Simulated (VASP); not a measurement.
# CS2: single point with PBE

System: CS2.

```
CELL_PARAMETERS angstrom
8.43433 0.00000 0.00000
0.00000 8.43433 0.00000
0.00000 0.00000 8.43433
ATOMIC_POSITIONS crystal
S 0.80328 0.33836 0.34706
S 0.76407 0.49667 0.01746
S 0.04381 0.88179 0.26553
S 0.91610 0.04748 0.95897
S 0.34633 0.87144 0.77205
S 0.06066 0.69201 0.62025
S 0.41613 0.16304 0.31264
S 0.51396 0.84586 0.15577
S 0.22426 0.53436 0.16028
S 0.21012 0.34741 0.84506
S 0.71535 0.79645 0.69027
S 0.50980 0.48929 0.64003
C 0.79306 0.42333 0.17963
C 0.96808 0.98028 0.12523
C 0.19761 0.79128 0.69555
C 0.46176 0.00902 0.21895
C 0.22321 0.43510 0.00108
C 0.61733 0.64175 0.66123
```

- Program: VASP 6.6.1
- Task: single point
- Functional: PBE
- Potentials or basis: VASP PAW PBE potentials, release 64 (S, C)
- Cutoff: 520 eV
- k mesh: 1 × 1 × 1
- Occupations: fermi-dirac, width 0.02 eV
- Spin: no spin polarisation
- Dipole correction: no
- Further INCAR settings: ALGO = Normal; EDIFF = 1e-06; NBANDS = 63

```
Pressure      : 0.3 GPa
Largest force : 3.277 eV/Å
```

Forces on the atoms (eV/Å):
```
S    0.265  0.619 -1.033
S   -0.049  0.775 -1.463
S   -0.752  0.972 -0.545
S   -0.063  0.127  0.958
S   -0.713  0.224 -0.164
S    0.092  0.086  0.051
S   -0.022 -0.302 -0.549
S    0.246 -0.551 -0.609
S    0.122 -0.697 -0.895
S   -0.122 -1.273 -1.738
S   -0.028 -0.283 -0.140
S    0.969  1.008 -0.071
C   -0.111 -1.403  2.567
C    0.732 -0.966 -0.462
C    0.568 -0.280  0.157
C   -0.123  0.811  1.249
C   -0.133  1.802  2.734
C   -0.876 -0.669 -0.048
```

Stress tensor (GPa, compression positive):
```
 0.30 -0.32 -0.28
-0.32  0.15  0.27
-0.28  0.27  0.40
```

Levels at points of the mesh, in eV from the Fermi level:
| k point | band 45 | band 46 | band 47 | band 48 | band 49 | band 50 | band 51 | band 52 |
| --- | --- | --- | --- | --- | --- | --- | --- | --- |
| (0.00, 0.00, 0.00) | -0.74 | -0.69 | -0.56 | -0.51 | 2.46 | 2.60 | 2.68 | 2.75 |

It took 110 s on 1 thread of Intel Xeon 8481C, with other jobs on the host, peak memory 0.54 GiB.

Caveat: the k points lie up to 0.74 Å⁻¹ apart.
